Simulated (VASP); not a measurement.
Here is a VASP 6.6.1 calculation.

File INCAR:

```
PREC = Accurate
ENCUT = 600
EDIFF = 1E-6
ISMEAR = -1
SIGMA = 0.3
LREAL = False
LASPH = True
NELM = 120
ALGO = Normal
ISIF = 2
LWAVE = False
LCHARG = False
GGA = PE
NBANDS = 17
GGA_COMPAT = False
```

Contents of KPOINTS:

```
Automatic mesh
0
Gamma
  1 1 1
```

POSCAR

```
WO
1.0
    4.2000000000      0.0000000000      0.0000000000
    0.0000000000      4.2000000000      0.0000000000
    0.0000000000      0.0000000000      4.2000000000
W O
1 1
Direct
    0.0000000000      0.0000000000      0.0000000000
    0.2912993390      0.1747796034      0.1310847026
```

Potentials or basis: VASP PAW PBE potentials, release 64 (W_sv, O).

Command:

```bash
$ cat potpaw_PBE.64/W_sv/POTCAR potpaw_PBE.64/O/POTCAR > POTCAR
$ mpirun -np 1 vasp_gam > vasp.out
```

(1) Estimate the band gap on the k mesh.

(2) What does it give for the largest force?

Answers

(1) 0.63 eV.

(2) 13.721 eV/Å.

Caveat: the k points lie up to 1.50 Å⁻¹ apart; spin-orbit coupling is left out, which moves the levels of the heavy elements; forces of over 1 eV/Å act on the atoms, so gaps and moduli don't describe the material at rest.

The PBE single point behind this (2 atoms in its input) took 23 s of wall time on one MPI rank of Intel Xeon 8259CL. The host was shared with other jobs.
